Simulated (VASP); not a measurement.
# TiC (WC type) (P-6m2) in VASP: further runs

Runs on TiC (WC type). Level: PBE. Tasks: relaxation of cell and atoms.

Everything below comes from runs of VASP 6.6.1. Logs are shortened: lines on timing, memory, paths and dates and some standing lists are left out, and cuts for length are marked.

**1. The cell of the first run**

It takes space group P-6m2 (No. 187, hexagonal). The conventional cell has a = 2.814 Å, b = 2.814 Å, c = 2.758 Å, α = 90.00°, β = 90.00°, γ = 120.00°. Ti (site symmetry -6m2) has 6 C at 2.13 Å and 8 Ti at 2.76 to 2.81 Å within 2.9 Å. Within 2.9 Å of C (site symmetry -6m2) lie 6 Ti at 2.13 Å and 8 C at 2.76 to 2.81 Å.

**2. Relaxation of cell and atoms, PBE, target pressure 21 GPa, at which the enthalpy is minimised**

INCAR reads:

```
PREC = Accurate ; ENCUT = 600
EDIFF = 1E-6 ; ISMEAR = -1
SIGMA = 0.08 ; LREAL = False
LASPH = True ; NELM = 100
ALGO = Normal ; ISIF = 3
LWAVE = False ; LCHARG = False
GGA = PE ; IBRION = 2
NSW = 60 ; EDIFFG = -0.005
PSTRESS = 210.0
```

KPOINTS reads:

```
Automatic mesh
0
Gamma
  16 16 14
```

POSCAR reads:

```
TiC
1.0
    2.8139844597      0.0000000000      0.0000000000
   -1.4069922299      2.4369820280      0.0000000000
    0.0000000000      0.0000000000      2.7577047705
Ti C
1 1
Direct
    0.0000000000      0.0000000000      0.0000000000
    0.3333333333      0.6666666667      0.5000000000
```

Potentials or basis: VASP PAW PBE potentials, release 64 (Ti_sv, C).

Command:

```console
cat potpaw_PBE.64/Ti_sv/POTCAR potpaw_PBE.64/C/POTCAR > POTCAR
mpirun -np 1 vasp_std > vasp.out
```

OUTCAR:

```text
PREC = Accurate
   ENCUT = 600
   EDIFF = 1E-6
   ISMEAR = -1
   LREAL = False
   LASPH = True
   NELM = 100
   ISIF = 3
   GGA = PE
   IBRION = 2
   NSW = 60
   EDIFFG = -0.005
   PSTRESS = 210.0

 ion  position               nearest neighbor table
   1  0.000  0.000  0.000-   2 2.13   2 2.13   2 2.13   2 2.13   2 2.13   2 2.13
   2  0.333  0.667  0.500-   1 2.13   1 2.13   1 2.13   1 2.13   1 2.13   1 2.13

  LATTYP: Found a hexagonal cell.
 ALAT       =     2.8139844597
 C/A-ratio  =     0.9800000000

  Lattice vectors:

 A1 = (   2.8139844597,   0.0000000000,   0.0000000000)
 A2 = (  -1.4069922299,   2.4369820280,   0.0000000000)
 A3 = (   0.0000000000,   0.0000000000,   2.7577047705)

Analysis of symmetry for initial positions (statically):
=====================================================================
 Subroutine PRICEL returns:
 Original cell was already a primitive cell.

 Routine SETGRP: Setting up the symmetry group for a
 hexagonal supercell.

 Subroutine GETGRP returns: Found 12 space group operations
 (whereof 12 operations were pure point group operations)
 out of a pool of 24 trial point group operations.

The static configuration has the point symmetry D_3h.

Analysis of symmetry for dynamics (positions and initial velocities):
=====================================================================
 Subroutine PRICEL returns:
 Original cell was already a primitive cell.

 Routine SETGRP: Setting up the symmetry group for a
 hexagonal supercell.

 Subroutine GETGRP returns: Found 12 space group operations
 (whereof 12 operations were pure point group operations)
 out of a pool of 24 trial point group operations.

The dynamic configuration has the point symmetry D_3h.

 Subroutine INISYM returns: Found 12 space group operations
 (whereof 12 operations are pure point group operations),
 and found     1 'primitive' translations

----------------------------------------------------------------------------------------

                                     Primitive cell

  volume of cell :      18.9113

  direct lattice vectors                    reciprocal lattice vectors
     2.813984460  0.000000000  0.000000000     0.355367990  0.205171804  0.000000000
    -1.406992230  2.436982028  0.000000000     0.000000000  0.410343609  0.000000000
     0.000000000  0.000000000  2.757704771     0.000000000  0.000000000  0.362620397

  length of vectors
     2.813984460  2.813984460  2.757704771     0.410343609  0.410343609  0.362620397

  position of ions in fractional coordinates (direct lattice)
     0.000000000  0.000000000  0.000000000
     0.333333333  0.666666667  0.500000000

  ion indices of the primitive-cell ions
   primitive index   ion index
                 1           1
                 2           2

----------------------------------------------------------------------------------------

 KPOINTS: Automatic mesh

Automatic generation of k-mesh.
 Grid dimensions read from file:
 generate k-points for:   16   16   14

 Generating k-lattice:

  Cartesian coordinates                     Fractional coordinates (reciprocal lattice)
     0.022210499  0.012823238  0.000000000     0.062500000  0.000000000  0.000000000
     0.000000000  0.025646476  0.000000000     0.000000000  0.062500000  0.000000000
     0.000000000  0.000000000  0.025901457     0.000000000  0.000000000  0.071428571

  Length of vectors
     0.025646476  0.025646476  0.025901457

  Shift w.r.t. Gamma in fractional coordinates (k-lattice)
     0.000000000  0.000000000  0.000000000

 Subroutine IBZKPT returns following result:
 ===========================================

 Found    240 irreducible k-points:

 Following reciprocal coordinates:
            Coordinates               Weight
  0.000000  0.000000  0.000000      1.000000
  0.062500  0.000000  0.000000      6.000000
  0.125000  0.000000  0.000000      6.000000
  0.187500  0.000000  0.000000      6.000000
  0.250000  0.000000  0.000000      6.000000
  0.312500  0.000000  0.000000      6.000000
[... 16 lines left out ...]
  0.187500  0.187500  0.000000      6.000000
  0.250000  0.187500  0.000000     12.000000
 [... further k-points ...]
   k-points           NKPTS =    240   k-points in BZ     NKDIM =    240   number of bands    NBANDS=     12
   number of dos      NEDOS =    301   number of ions     NIONS =      2
   total plane-waves  NPLWV =  13824
   dimension x,y,z NGX =    24 NGY =   24 NGZ =   24
   dimension x,y,z NGXF=    48 NGYF=   48 NGZF=   48
   ions per type =               1   1
   NGX,Y,Z   is equivalent  to a cutoff of  14.18, 14.18, 14.47 a.u.
   NGXF,Y,Z  is equivalent  to a cutoff of  28.36, 28.36, 28.94 a.u.
 SYSTEM =  unknown system
   PREC   = accura    normal or accurate (medium, high low for compatibility)
   ISTART =      0    job   : 0-new  1-cont  2-samecut
   ICHARG =      2    charge: 1-file 2-atom 10-const
   ISPIN  =      1    spin polarized calculation?
   LNONCOLLINEAR =      F non collinear calculations
   LSORBIT =      F    spin-orbit coupling
   LASPH  =      T    aspherical Exc in radial PAW
   ENCUT  =  600.0 eV  44.10 Ry    6.64 a.u.   5.62  5.62  5.51*2*pi/ulx,y,z
   NELM   =    100;   NELMIN=  2; NELMDL= -5     # of ELM steps
   EDIFF  = 0.1E-05   stopping-criterion for ELM
   LREAL  =      F    real-space projection
   EDIFFG = -.5E-02   stopping-criterion for IOM
   NSW    =     60    number of steps for IOM
   IBRION =      2    ionic relax: 0-MD 1-quasi-New 2-CG
   NFREE  =      1    steps in history (QN), initial steepest desc. (CG)
   ISIF   =      3    stress and relaxation
   ISYM   =      2    0-nonsym 1-usesym 2-fastsym
   POTIM  = 0.5000    time-step for ionic-motion
   TEBEG  =    0.0;   TEEND  =   0.0 temperature during run
   PSTRESS=  210.0 pullay stress
   NELECT =      16.0000    total number of electrons
   NUPDOWN=      -1.0000    fix difference up-down
   EMIN   =  10.00;   EMAX   =-10.00  energy-range for DOS
   EFERMI =   0.00;   METHOD = LEGACY
   ISMEAR =    -1;   SIGMA  =   0.08  broadening in eV -4-tet -1-fermi 0-gaus
   EFERMI_NEDOS =   21; number of points for ismear=-14 and -15
   IALGO  =     38    algorithm
   IMIX   =      4    mixing-type and parameters
     AMIX     =   0.40;   BMIX     =  1.00
     AMIX_MAG =   1.60;   BMIX_MAG =  1.00
  volume/ion in A,a.u.               =       9.46        63.81
  Fermi-wavevector in a.u.,A,eV,Ry     =   1.548368  2.925992 32.619205  2.397444
  Thomas-Fermi vector in A             =   2.653328
   LORBIT       =      0    0 simple, 1 ext, 2 COOP (PROOUT), +10 PAW based schemes
   GGA     = PE    functional components
   LHFCALC =     F    Hartree Fock is set to
   AEXX    =    0.0000 exact exchange contribution
   IVDW    =     0    specifies the selected vdW correction
   LEPSILON=     F    determine dielectric tensor
   LRPA    =     F    only Hartree local field effects (RPA)
 conjugate gradient relaxation of ions
 non-spin polarized calculation
  energy-cutoff  :      600.00
  volume of cell :       18.91
 maximum number of plane-waves:       647
 NGX is ok and might be reduce to    24

--------------------------------------- Ionic step        1  -------------------------------------------

 number of electron      16.0000002 magnetization

 Free energy of the ion-electron system (eV)
  ---------------------------------------------------
  ext. energy  EPLUGINS =         0.00000000
  ---------------------------------------------------
  free energy    TOTEN  =       -16.98621364 eV

  energy without entropy =      -16.97631683  energy(sigma->0) =      -16.98126523

 E-fermi :  10.1021     XC(G=0): -13.0183

 val. band max:       10.0897346830   @ k =   0.5000   0.0000   0.1429
 cond. band min:      10.1027694234   @ k =   0.4375   0.0000   0.1429
 fundamental gap:      0.0130347404
 Fermi energy:        10.1021209446

 k-point     1 :       0.0000    0.0000    0.0000
  band No.  band energies     occupation
      1     -45.9879      2.00000
      2     -21.9857      2.00000
      3     -21.9857      2.00000
      4     -21.7455      2.00000
      5      -2.4139      2.00000
      6       8.9053      2.00000
      7       8.9926      2.00000
      8       8.9926      2.00000
      9      11.6585      0.00000
     10      13.9741      0.00000
     11      13.9741      0.00000
     12      16.5238      0.00000
[... 331 lines left out ...]
 k-point    24 :       0.2500    0.1875    0.0000
  band No.  band energies     occupation
      1     -45.8682      2.00000
      2     -22.6223      2.00000
      3     -22.2471      2.00000
      4     -21.6386      2.00000
      5       0.2204      2.00000
      6       5.9034      2.00000
      7       8.8105      2.00000
      8       9.0508      2.00000
      9      11.1229      0.00001
     10      13.0438      0.00000
     11      14.0843      0.00000
     12      15.2000      0.00000

 [... further k-points ...]

------------------------ aborting loop because EDIFF is reached ----------------------------------------

  FORCE on cell =-STRESS in cart. coord.  units (eV):
  Direction    XX          YY          ZZ          XY          YZ          ZX
  --------------------------------------------------------------------------------------
  -------------------------------------------------------------------------------------
  Total        5.1625168      5.1625168      1.5248993     -0.0000000      0.0000000     -0.0000000
  in kB      437.3712899    437.3712900    129.1903183     -0.0000000      0.0000000     -0.0000000
  external PRESSURE =     124.6442994 kB  Pullay stress =     210.0000000 kB
[... 93 lines left out ...]
  FREE ENERGIE OF THE ION-ELECTRON SYSTEM (eV)
  ---------------------------------------------------
  free  energy   TOTEN  =       -17.2771164271 eV

  energy  without entropy=      -17.2707626618  energy(sigma->0) =      -17.27393954

  enthalpy is  TOTEN    =       -14.6242832919 eV   P V=        2.6528331351

[... ionic steps 4 to 13 ...]

--------------------------------------- Ionic step       14  -------------------------------------------

 number of electron      15.9999999 magnetization

------------------------ aborting loop because EDIFF is reached ----------------------------------------

  FORCE on cell =-STRESS in cart. coord.  units (eV):
  Direction    XX          YY          ZZ          XY          YZ          ZX
  --------------------------------------------------------------------------------------
  -------------------------------------------------------------------------------------
  Total        2.6062000      2.6062000      2.6195339     -0.0000000      0.0000000      0.0000000
  in kB      210.0212323    210.0212323    211.0957484     -0.0000000      0.0000000      0.0000000
  external PRESSURE =       0.3794044 kB  Pullay stress =     210.0000000 kB
[... 61 lines left out ...]
  enthalpy is  TOTEN    =       -14.6431032708 eV   P V=        2.6059966008

--------------------------------------- Ionic step       16  -------------------------------------------

 number of electron      15.9999999 magnetization

 Free energy of the ion-electron system (eV)
  ---------------------------------------------------
  ext. energy  EPLUGINS =         0.00000000
  ---------------------------------------------------
  free energy    TOTEN  =       -17.24931184 eV

  energy without entropy =      -17.24270229  energy(sigma->0) =      -17.24600707

 E-fermi :   9.4991     XC(G=0): -12.7273

 val. band max:        9.4499967936   @ k =   0.3750   0.0000   0.0714
 cond. band min:       9.5224276221   @ k =   0.2500   0.1250   0.0000
 fundamental gap:      0.0724308285
 Fermi energy:         9.4991131468

 k-point     1 :       0.0000    0.0000    0.0000
  band No.  band energies     occupation
      1     -46.7447      2.00000
      2     -22.8491      2.00000
      3     -22.8491      2.00000
      4     -22.3923      2.00000
      5      -2.7971      2.00000
      6       7.9256      2.00000
      7       7.9256      2.00000
      8       8.4688      1.99999
      9      11.9079      0.00000
     10      13.2579      0.00000
     11      13.2579      0.00000
     12      15.7925      0.00000
[... 331 lines left out ...]
 k-point    24 :       0.2500    0.1875    0.0000
  band No.  band energies     occupation
      1     -46.6724      2.00000
      2     -23.2883      2.00000
      3     -23.0294      2.00000
      4     -22.3301      2.00000
      5      -0.5402      2.00000
      6       5.2688      2.00000
      7       8.0365      2.00000
      8       9.3442      1.74800
      9      10.1130      0.00093
     10      12.6198      0.00000
     11      13.2873      0.00000
     12      13.9993      0.00000

 [... further k-points ...]

------------------------ aborting loop because EDIFF is reached ----------------------------------------

  FORCE on cell =-STRESS in cart. coord.  units (eV):
  Direction    XX          YY          ZZ          XY          YZ          ZX
  --------------------------------------------------------------------------------------
  -------------------------------------------------------------------------------------
  Total        2.6030868      2.6030868      2.6118737     -0.0000000      0.0000000      0.0000000
  in kB      209.7485039    209.7485039    210.4565278     -0.0000000      0.0000000      0.0000000
  external PRESSURE =      -0.0154882 kB  Pullay stress =     210.0000000 kB
[... 17 lines left out ...]
  FREE ENERGIE OF THE ION-ELECTRON SYSTEM (eV)
  ---------------------------------------------------
  free  energy   TOTEN  =       -17.2493118388 eV

  energy  without entropy=      -17.2427022916  energy(sigma->0) =      -17.24600707

  enthalpy is  TOTEN    =       -14.6431038852 eV   P V=        2.6062079536

 reached required accuracy - stopping structural energy minimisation
```

Run time: 15 min. Hardware: 1 thread of Intel Xeon 8259CL, shared host; peak memory 0.18 GiB.

What came out:

| Property | Result |
| --- | --- |
| Free energy | -17.2493 eV |
| Relaxed volume | 9.94 Å³/atom |
| Relaxed cell | a = 2.943 Å, b = 2.943 Å, c = 2.651 Å, α = 90.00°, β = 90.00°, γ = 120.00° |
| Space group after relaxing (to 0.1 Å) | P-6m2 (No. 187) |
| Energy change on relaxing (the run minimises the enthalpy) | -131.5 meV/atom |
| Ionic steps | 16 |
| Pressure after relaxing | 21.0 GPa |
| Band gap on the k mesh | zero (bands 8 and 9 overlap by 0.12 eV) |

The path:
```
step  energy change (eV)  largest force (eV/Å)  pressure (GPa)  volume (Å³)
   1              0.0000                0.0000           33.46        18.91
   2             -0.3544                0.0000            7.06        20.95
   3             -0.2909                0.0000           14.88        20.24
   4             -0.2138                0.0000           26.43        19.59
   5             -0.2621                0.0000           21.13        19.88
   6             -0.2631                0.0000           21.00        19.88
   7             -0.2639                0.0000           20.91        19.89
   8             -0.2646                0.0000           20.84        19.90
   9             -0.2643                0.0000           20.80        19.89
  10             -0.2633                0.0000           20.93        19.89
  11             -0.2629                0.0000           20.92        19.88
  12             -0.2622                0.0000           21.08        19.88
  13             -0.2627                0.0000           21.08        19.88
  14             -0.2628                0.0000           21.04        19.88
  15             -0.2629                0.0000           21.04        19.88
  16             -0.2631                0.0000           21.00        19.88
```

Final structure:
```xyz
2
Lattice="2.9427 0.0000 0.0000 -1.4714 2.5485 0.0000 0.0000 0.0000 2.6514" Properties=species:S:1:pos:R:3 pbc="T T T"
Ti   -1.4714    2.5485    0.0000
C     0.0000    1.6990    1.3257
```

Caveat: the cell is relaxed towards a set pressure, so the run minimises the enthalpy, not the energy.

**3. Relaxation of cell and atoms, PBE, target pressure 21 GPa, at which the enthalpy is minimised**

This run uses another cell than the first one, of 9.94 Å³/atom.

INCAR reads:

```
SYSTEM = TiC
PREC = Accurate ; ENCUT = 600
EDIFF = 1E-6 ; ISMEAR = -1
SIGMA = 0.08 ; LREAL = .FALSE.
LASPH = .TRUE. ; NELM = 100
ALGO = Normal ; ISIF = 3
LWAVE = .FALSE. ; LCHARG = .FALSE.
GGA = PE ; IBRION = 2
NSW = 32 ; EDIFFG = -0.005
PSTRESS = 210.0
```

KPOINTS reads:

```
regular mesh
0
G
  16 16 14
  0 0 0
```

POSCAR reads:

```
TiC
1.0
    2.9422699631      0.0000000000      0.0000000000
   -1.4711349816      2.5480805328      0.0000000000
    0.0000000000      0.0000000000      2.6516642858
Ti C
1 1
Direct
    0.0000000000      0.0000000000      0.0000000000
    0.3333333333      0.6666666667      0.5000000000
```

Potentials or basis: VASP PAW PBE potentials, release 64 (Ti_sv, C).

Command:

```console
cat potpaw_PBE.64/Ti_sv/POTCAR potpaw_PBE.64/C/POTCAR > POTCAR
mpirun -np 1 vasp_std > vasp.out
```

Wall time 2.3 min (1 thread of Intel Xeon 8259CL, shared host); peak memory 0.17 GiB.

It converged, with:

```yaml
Free_energy: -17.2497 eV
Pressure_after_relaxing: 21.0 GPa
Band_gap_on_the_k_mesh: zero (bands 8 and 9 overlap by 0.11 eV)
```

Final structure:
```
CELL_PARAMETERS angstrom
2.94227 0.00000 0.00000
-1.47113 2.54808 0.00000
0.00000 0.00000 2.65166
ATOMIC_POSITIONS crystal
Ti 0.00000 0.00000 0.00000
C 0.33333 0.66667 0.50000
```

Levels at points of the mesh, in eV from the Fermi level:
```
           k point  band 5  band 6  band 7  band 8  band 9  band 10  band 11  band 12
(0.00, 0.00, 0.00)  -12.30   -1.57   -1.57   -1.03    2.41     3.76     3.76     6.30
(0.50, 0.00, 0.00)   -9.59   -5.04   -0.78   -0.44    0.48     3.40     3.99     4.36
(0.00, 0.00, 0.50)   -8.89   -5.84   -0.38   -0.38    1.30     1.30     5.21     5.21
(0.50, 0.00, 0.50)   -8.99   -4.16   -2.60   -2.29    1.71     3.80     4.92     6.42
```

Caveat: the cell is relaxed towards a set pressure, so the run minimises the enthalpy, not the energy.

The gap in the log of VASP goes by the Fermi energy; the results here count the filled bands.